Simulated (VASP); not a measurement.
# TiSi18N24 (a cell with a defect) in VASP: further runs, part 2 of 2

VASP 6.6.1. The steps go on from the part before.

## (3) Single point, PBE

Contents of INCAR:

```
SYSTEM = TiSi18N24
PREC = Accurate
ENCUT = 520
EDIFF = 1E-6
ISMEAR = -1
SIGMA = 0.01
LREAL = Auto
LASPH = .TRUE.
NELM = 120
ALGO = Normal
ISIF = 2
LWAVE = .FALSE.
LCHARG = .FALSE.
GGA = PE
NBANDS = 129
NELECT = 202.0
GGA_COMPAT = .FALSE.
ISYM = -1
```

Contents of KPOINTS:

```
explicit points
1
Reciprocal
  0.25000000   0.25000000   0.25000000 1
```

Contents of POSCAR:

```
TiSi18N24
1.0
    7.6633883300      0.0000000000      0.0000000000
   -3.8316941700      6.6366889800      0.0000000000
    0.0000000000      0.0000000000      8.7784169900
Si N Ti
18 24 1
Direct
    0.2302217034      0.8237136902      0.2477210733
    0.4062626108      0.2309690088      0.0815109016
    0.8237731078      0.5921417521      0.0818828986
    0.1762139340      0.4070336197      0.2476031740
    0.5929178890      0.7693988272      0.2479620953
    0.7678879597      0.1750246995      0.0817828120
    0.2355620390      0.8263176410      0.5865168392
    0.4093433816      0.2356864387      0.4132811585
    0.8259890195      0.5901473951      0.4138242405
    0.1733423734      0.4094647498      0.5863631754
    0.5899823220      0.7639101987      0.5869193110
    0.7637657191      0.1732638203      0.4136508495
    0.2314350514      0.8245498403      0.9184130742
    0.4064110569      0.2301779841      0.7522274311
    0.8231322134      0.5925616083      0.7525867304
    0.1755345864      0.4074165178      0.9183198665
    0.5930649788      0.7685963443      0.9186860212
    0.7690989669      0.1758678532      0.7524664381
    0.3334287070      0.6670024382      0.2549191277
    0.6656735933      0.3324577220      0.0825320238
    0.9687002958      0.6651136381      0.2492717593
    0.2982210628      0.9696848053      0.0841287500
    0.6702069050      0.7003858360      0.0845290836
    0.3328074124      0.3027568283      0.2489421924
    0.0304801533      0.3302744518      0.0840379496
    0.6970683563      0.0298547766      0.2493475011
    0.3331951323      0.6669340137      0.5811313038
    0.6661252767      0.3326464938      0.4189586088
    0.9692245709      0.6851571555      0.5824000958
    0.2821342001      0.9700439501      0.4179724193
    0.6856920652      0.7156237990      0.4185854950
    0.3136716365      0.2839962312      0.5816158945
    0.0300978346      0.3143891251      0.4178125659
    0.7171077246      0.0295528038      0.5822422474
    0.3336531572      0.6671142993      0.9176579904
    0.6659173358      0.3325917069      0.7452423135
    0.9688383404      0.6693359543      0.9161695181
    0.3022789637      0.9697147723      0.7508323816
    0.6665080031      0.6968057736      0.7512435665
    0.3290831261      0.2991470867      0.9156532571
    0.0306363721      0.3344700030      0.7509205795
    0.7011847780      0.0299069606      0.9160508938
   -0.0003504765     -0.0002013066      0.5001530540
```

Potentials or basis: VASP PAW PBE potentials, release 64 (Si, N, Ti_sv).

The run is started by

```bash
$ cat potpaw_PBE.64/Si/POTCAR potpaw_PBE.64/N/POTCAR potpaw_PBE.64/Ti_sv/POTCAR > POTCAR
$ mpirun -np 1 vasp_std > vasp.out
```

Run time: 6.2 min. Hardware: 1 thread of Intel Xeon Platinum 8259CL at 2.50GHz (Skylake/Cascade Lake), shared host; peak memory 0.56 GiB.

It converged, with:

- Free energy: -366.3695 eV
- Largest force: 0.023 eV/Å

Forces on the atoms (eV/Å):
```
Si   0.004  0.011  0.002
Si   0.001 -0.006  0.003
Si  -0.008  0.002  0.004
Si  -0.007 -0.006  0.002
Si   0.009 -0.003  0.000
Si   0.006  0.005  0.002
Si  -0.020 -0.003  0.000
Si  -0.005 -0.020  0.000
Si  -0.014  0.011  0.001
Si   0.016 -0.016  0.000
Si   0.003  0.018 -0.003
Si   0.019  0.004  0.003
Si  -0.003 -0.004 -0.006
Si  -0.006  0.003 -0.001
Si   0.006  0.004  0.000
Si   0.011  0.000 -0.006
Si  -0.004  0.008 -0.006
Si  -0.002 -0.006 -0.002
N   -0.003  0.000  0.008
N    0.002 -0.001  0.004
N    0.001 -0.007  0.002
N   -0.006  0.005  0.006
N    0.011 -0.001  0.008
N    0.004  0.010  0.003
N   -0.005 -0.008  0.007
N   -0.007 -0.001  0.003
N    0.001  0.002  0.006
N    0.001  0.001 -0.001
N    0.006 -0.012  0.005
N    0.013  0.002 -0.012
N   -0.007 -0.012 -0.009
N    0.004  0.013  0.009
N   -0.006  0.014 -0.009
N   -0.009 -0.004  0.005
N   -0.002  0.001 -0.006
N    0.000 -0.001 -0.006
N    0.006  0.008 -0.008
N    0.006  0.001 -0.002
N   -0.006 -0.008 -0.003
N   -0.011  0.001 -0.004
N   -0.003  0.007 -0.004
N    0.003 -0.007 -0.003
Ti   0.000 -0.002  0.009
```

Levels at points of the mesh, in eV from the Fermi level:
```csv
k point,band 99,band 100,band 101,band 102,band 103,band 104
"(0.25, 0.25, 0.25)",-2.40,-2.28,0.00,0.00,0.36,1.70
```

Caveat: the cell carries a net charge on a neutralising background, which shifts energy and pressure; the cell is charged against a uniform background, so pressure and absolute levels hang on convention.

## (4) Single point, PBE

Edit INCAR of step 3 so:

```diff
@@ -12,6 +12,8 @@
 LWAVE = .FALSE.
-LCHARG = .FALSE.
+LCHARG = .TRUE.
 GGA = PE
+LELF = .TRUE.
+LVHAR = .TRUE.
+NELECT = 202.0
 NBANDS = 129
-NELECT = 202.0
 GGA_COMPAT = .FALSE.
```

KPOINTS is that of step 3.

Contents of POSCAR:

```
TiSi18N24
1.0
    7.6633883300      0.0000000000      0.0000000000
   -3.8316941700      6.6366889800      0.0000000000
    0.0000000000      0.0000000000      8.7784169900
Si N Ti
18 24 1
Direct
    0.2308013326      0.8242456467      0.2485584818
    0.4057004098      0.2307769740      0.0854888758
    0.8230926422      0.5918607926      0.0850843610
    0.1749205510      0.4070862757      0.2485903783
    0.5923104400      0.7681711491      0.2481687760
    0.7672520535      0.1747199550      0.0851183079
    0.2347947944      0.8259909447      0.5804325547
    0.4057484575      0.2299280567      0.4148103245
    0.8224331603      0.5921659146      0.4143293722
    0.1728274130      0.4092465397      0.5805906698
    0.5894596643      0.7636993409      0.5798748232
    0.7683378316      0.1754148798      0.4144542238
    0.2296648160      0.8235296270      0.9192206305
    0.4085775554      0.2352508916      0.7537879560
    0.8251951524      0.5896923921      0.7530999049
    0.1755854785      0.4067816057      0.9193307870
    0.5922441192      0.7690083135      0.9188606567
    0.7632177013      0.1729291524      0.7532575643
    0.3329125762      0.6667839963      0.2492259142
    0.6651113782      0.3321785919      0.0844121441
    0.9682068012      0.6690102570      0.2508301898
    0.2976102573      0.9694570620      0.0828729144
    0.6694984520      0.7000221065      0.0823510664
    0.3284832247      0.2988898540      0.2513141040
    0.0298460028      0.3299690563      0.0828452329
    0.7004281073      0.0294946773      0.2507954455
    0.3326154490      0.6667294510      0.5857801020
    0.6652090245      0.3321898927      0.4215965138
    0.9684759412      0.6848503845      0.5844823737
    0.3017281694      0.9694320495      0.4162159310
    0.6655038359      0.6960924361      0.4156411121
    0.3129446050      0.2836361634      0.5853490448
    0.0299590218      0.3341993284      0.4160783207
    0.7165608488      0.0292374708      0.5845658740
    0.3327762325      0.6667404504      0.9120836945
    0.6654113876      0.3322099328      0.7479602538
    0.9680375047      0.6647911351      0.9176017737
    0.2814647662      0.9696963379      0.7491184353
    0.6850883561      0.7153342599      0.7483385680
    0.3325015336      0.3028157574      0.9180111869
    0.0295178074      0.3140927662      0.7492084288
    0.6962997166      0.0295083890      0.9174755550
   -0.0010083987     -0.0005498224      0.6668894866
```

The run is started by

```bash
$ cat potpaw_PBE.64/Si/POTCAR potpaw_PBE.64/N/POTCAR potpaw_PBE.64/Ti_sv/POTCAR > POTCAR
$ mpirun -np 1 vasp_std > vasp.out
```

Wall time 6.7 min (1 thread of Intel Xeon Platinum 8259CL at 2.50GHz (Skylake/Cascade Lake), shared host); peak memory 0.56 GiB.

The run converged. Its results:

```yaml
Free_energy: -366.3781 eV
Largest_force: 0.015 eV/Å
```

Forces in eV/Å, atoms in the order of the input:
```
Si  -0.008 -0.002  0.003
Si   0.002 -0.004 -0.003
Si  -0.004  0.002 -0.003
Si   0.005 -0.002  0.004
Si   0.002  0.006  0.003
Si   0.002  0.004 -0.003
Si  -0.008 -0.002  0.002
Si   0.001 -0.005  0.004
Si  -0.003  0.001  0.003
Si   0.004 -0.003  0.001
Si  -0.003  0.004  0.004
Si   0.001  0.002  0.002
Si  -0.001 -0.001  0.001
Si   0.003 -0.009 -0.001
Si  -0.011  0.001 -0.001
Si   0.005 -0.003 -0.002
Si  -0.001  0.004 -0.002
Si   0.007  0.003  0.000
N    0.002 -0.002  0.002
N    0.000 -0.002  0.003
N    0.004  0.008 -0.003
N   -0.006  0.010  0.002
N    0.012 -0.001  0.002
N   -0.012  0.001 -0.001
N   -0.009 -0.011  0.001
N    0.005 -0.010 -0.001
N    0.000 -0.002 -0.001
N    0.000  0.002  0.005
N    0.007 -0.008 -0.003
N    0.001  0.003 -0.001
N   -0.001 -0.001  0.000
N    0.004  0.007 -0.004
N    0.001 -0.002 -0.001
N   -0.010  0.000 -0.003
N    0.002  0.000 -0.005
N   -0.001  0.002 -0.003
N    0.003  0.003  0.002
N    0.010  0.002  0.002
N   -0.004 -0.010  0.002
N   -0.005  0.004  0.002
N   -0.004  0.008  0.001
N   -0.002 -0.004  0.001
Ti   0.009  0.006 -0.010
```

Levels at points of the mesh, in eV from the Fermi level:
```tsv
k point	band 98	band 99	band 100	band 101	band 102	band 103	band 104	band 105
(0.25, 0.25, 0.25)	-2.47	-2.39	-2.28	0.00	0.00	0.37	1.72	1.80
```

Caveat: the cell carries a net charge on a neutralising background, which shifts energy and pressure; the cell is charged against a uniform background, so pressure and absolute levels hang on convention.
